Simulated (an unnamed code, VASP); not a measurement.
## Two plane-wave programs on BeAl3

```
Be Al
1.0
     2.78049    0.00000    0.00000
    -1.39024    2.40797    0.00000
     0.00000    0.00000    8.77966
Be Al
1 3
Direct
  0.33333 0.66667 0.50000
  0.00000 0.00000 0.72427
  0.33333 0.66667 0.00000
  0.00000 0.00000 0.27573
```

Alike in both runs: functional PBE; k mesh 18 × 18 × 6; occupations gaussian, width 0.1 eV; no spin polarisation.

The unnamed code relaxed the structure, and its values are those at the end. VASP's run is a single point on that final structure, the one shown.

|  | VASP | unnamed code |
| --- | --- | --- |
| version | VASP 6.6.1 | unnamed code |
| potentials or method | VASP PAW PBE potentials, release 64 (Be, Al) | scalar-relativistic, plane waves, PAW |
| plane-wave cutoff (eV) | 520 | 420 |
| valence electrons in the cell | 11 | 11 |

```csv
,VASP,unnamed code,unnamed code less VASP
gap on the k mesh at the Fermi level (eV),none,none,-
pressure (GPa),0.0,0.0,+0.01
```

A gap of «none» marks a metal or a gap that the smearing closes.

Time and hardware:

- unnamed code: 142 s of wall time on 1 thread of an Arm Neoverse N1, started by `dft run input.yaml --threads 1 --pin off --max-ram 2048MiB --backend cpu --events-out ev --progress --plain --runs-dir out`.

Each time is that of a single run on a shared host, so it is rough. The unnamed code's time covers its whole relaxation, of 7 steps. The unnamed code was a development build.
